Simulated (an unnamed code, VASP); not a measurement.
Two plane-wave programs on Ni

```
Ni
1.0
     0.00000    1.71246    1.71246
     1.71246    0.00000    1.71246
     1.71246    1.71246    0.00000
Ni
1
Direct
  0.00000 0.00000 0.00000
```

Alike in both runs: functional LDA; k mesh 15 × 15 × 15; occupations fermi-dirac, width 0.05 eV; collinear spin.

The unnamed code relaxed the structure, and its values are those at the end. VASP's run is a single point on that final structure, the one shown.

```csv
,VASP,unnamed code
version,VASP 6.6.1,unnamed code
potentials or method,"VASP PAW LDA potentials, release 64 (Ni), cutoff 520 eV","plane waves, PAW"
valence electrons in the cell,10,18
```

The unnamed code gave:

```
pressure (GPa)                                                : 0.0
net moment per atom (μB)                                      : 0.62
size of the moment on the site where the two differ most (μB) : 0.65
```

What did VASP give for the same quantities?

Pressure (GPa): -0.2; net moment per atom (μB): 0.60; size of the moment on the site where the two differ most (μB): 0.60.

LDA's correlation is that of Perdew and Zunger in VASP and of Perdew and Wang (1992) in the unnamed code. Site moments also hang on the region over which each program counts them. VASP's potentials hold 10 valence electrons a cell and the unnamed code's 18, so a difference there can come from the potentials and not from the codes.
